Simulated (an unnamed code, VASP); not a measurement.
**Two plane-wave programs on BiOs**

```
Os Bi
1.0
     0.00000    3.00503    3.00503
     3.00503    0.00000    3.00503
     3.00503    3.00503    0.00000
Os Bi
1 1
Direct
  0.00000 0.00000 0.00000
  0.25000 0.25000 0.25000
```

Alike in both runs: task single point; functional PBEsol; k mesh 10 × 10 × 10; occupations gaussian, width 0.05 eV; no spin polarisation.

|  | VASP | unnamed code |
| --- | --- | --- |
| version | VASP 6.6.1 | unnamed code |
| potentials or method | VASP PAW PBE potentials, release 64 (Os, Bi_d) | scalar-relativistic, plane waves, PAW |
| plane-wave cutoff (eV) | 520 | 420 |
| valence electrons in the cell | 23 | 31 |

The unnamed code gave:

```
gap on the k mesh at the Fermi level (eV) : none
pressure (GPa)                            : 2.2
```

Task: Which values does VASP return?

Result: gap on the k mesh at the Fermi level (eV): none; pressure (GPa): 2.4.

VASP's potentials were made for PBE, not for PBEsol. A gap of «none» marks a metal or a gap that the smearing closes. VASP's potentials hold 23 valence electrons a cell and the unnamed code's 31, so a difference there can come from the potentials and not from the codes.

Spin-orbit coupling is off throughout.

How long it took:

|  | VASP | unnamed code |
| --- | --- | --- |
| wall time | not given | 1.4 s |
| run on | 1 core | 4 threads |
| processor | Intel Xeon 8259CL | not recorded |
| launch command | `mpirun -np 1 vasp_std > vasp.out` | `dft run input.yaml --threads 4 --pin off --max-ram 4096MiB --backend cpu --events-out ev --progress --plain --runs-dir out` |

Each time is that of a single run on a host shared with other jobs, which can slow it. A run may also have computed things that aren't shown. The unnamed code was a development build. These times show the scale of the cost.
